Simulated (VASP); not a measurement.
Write the native input for VASP 6.6.1 that does the following.

* Task: single point
* Functional: PBE
* Dispersion: D3(BJ)
* Potentials or basis: VASP PAW PBE potentials, release 64 (Al, P)
* Cutoff: 400 eV
* k mesh: 9 × 9 × 1
* Occupations: gaussian, width 0.05 eV
* Spin: no spin polarisation
* Dipole correction: yes
* Further INCAR settings: ALGO = Normal; EDIFF = 1e-06; NBANDS = 16; NELMDL = -8

The structure of AlP lies in POSCAR:

```
AlP
1.0
    3.9268568308      0.0000000000      0.0000000000
   -1.9634284154      3.4007577725      0.0000000000
    0.0000000000      0.0000000000     17.5035491357
Al P
2 2
Direct
    0.3333333333      0.6666666667      0.2570907172
    0.7777777778      0.2222222222      0.4868598078
    0.6666666667      0.3333333333      0.2571921005
    1.1111111111     -0.1111111111      0.4869611911
```

This cell differs from its parent crystal: layers slid over each other.

One way to write it, as run:

INCAR

```
SYSTEM = AlP
ALGO = Normal
DIPOL = 0.5 0.5 0.372
EDIFF = 1E-6
ENCUT = 400
GGA = PE
GGA_COMPAT = .FALSE.
IDIPOL = 3
ISIF = 2
ISMEAR = 0
IVDW = 12
LASPH = .TRUE.
LCHARG = .TRUE.
LDIPOL = .TRUE.
LELF = .TRUE.
LREAL = .FALSE.
LVACPOTAV = .TRUE.
LVHAR = .TRUE.
LWAVE = .FALSE.
NBANDS = 16
NELM = 120
NELMDL = -8
PREC = Accurate
SIGMA = 0.05
```

KPOINTS

```
k-points
0
G
  9 9 1
  0 0 0
```

Potentials or basis: VASP PAW PBE potentials, release 64 (Al, P).

Command:

```sh
$ cat potpaw_PBE.64/Al/POTCAR potpaw_PBE.64/P/POTCAR > POTCAR
$ mpirun -np 1 vasp_std > vasp.out
```

Results of the run:

```yaml
Largest_force: 0.156 eV/Å
Band_gap_on_the_k_mesh: 2.01 eV (least direct gap 2.03 eV)
Dispersion_energy_per_atom: -0.171 eV
```

Caveat: the cell differs from its parent crystal (layers slid over each other).

Run time: 99 s on 1 thread of Intel Xeon 8481C, with other jobs on the host, peak memory 0.31 GiB.
